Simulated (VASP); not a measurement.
Write the native input for VASP 6.6.1 that does the following.

- Task: single point
- Functional: PBE
- Potentials or basis: VASP PAW PBE potentials, release 64 (Hf_pv, Tl_d, S)
- Cutoff: 500 eV
- k mesh: 3 × 3 × 3
- Occupations: gaussian, width 0.2 eV
- Spin: no spin polarisation
- Dipole correction: no
- Further INCAR settings: ALGO = Normal; EDIFF = 1e-06; NBANDS = 44

The structure of Hf3TlS4 lies in POSCAR:

```
Hf3TlS4
1.0
    5.6330508984      0.0000000000      0.0000000000
    0.0000000000      5.6330508984      0.0000000000
    0.0000000000      0.0000000000      5.6330508984
Hf Tl S
3 1 4
Direct
    0.0000000000      0.0000000000      0.5000000000
    0.0000000000      0.5000000000      0.0000000000
    0.5000000000      0.0000000000      0.0000000000
    0.0000000000      0.0000000000      0.0000000000
    0.2986238510      0.2986238510      0.2986238510
    0.2986238510      0.7013761490      0.7013761490
    0.7013761490      0.2986238510      0.7013761490
    0.7013761490      0.7013761490      0.2986238510
```

The cell was generated, and may not be a known phase.

One way to write it, as run:

INCAR

```
PREC     = Accurate       # precision mode
ENCUT    = 500            # plane-wave cutoff, eV
EDIFF    = 1E-6           # SCF threshold, eV
ISMEAR   = 0              # smearing method
SIGMA    = 0.2            # smearing width, eV
LREAL    = False          # projectors in reciprocal space
LASPH    = True           # aspherical terms in the spheres
NELM     = 120            # most SCF steps
ALGO     = Normal         # electronic algorithm
ISIF     = 2              # what is computed and relaxed
LWAVE    = False          # write WAVECAR
LCHARG   = False          # write CHGCAR
GGA      = PE             # functional
NBANDS   = 44             # bands
GGA_COMPAT= False
```

KPOINTS

```
Automatic mesh
0
Gamma
  3 3 3
```

Potentials or basis: VASP PAW PBE potentials, release 64 (Hf_pv, Tl_d, S).

Launch:

```sh
$ cat potpaw_PBE.64/Hf_pv/POTCAR potpaw_PBE.64/Tl_d/POTCAR potpaw_PBE.64/S/POTCAR > POTCAR
$ mpirun -np 1 vasp_std > vasp.out
```

It gave:

* Pressure: 0.0 GPa
* Largest force: 0.114 eV/Å
* Band gap on the k mesh: zero (an odd number of electrons rules out a gap without spin polarisation)

Caveat: the k points lie up to 0.37 Å⁻¹ apart, too coarse for converged energies and pressures of a metal; spin-orbit coupling is left out, which moves the levels of the heavy elements; an odd number of electrons without spin polarisation forces a metal; a magnetic or distorted state may lie lower.

Run time: 36 s on 1 thread of Intel Xeon 8481C, with other jobs on the host, peak memory 0.26 GiB.
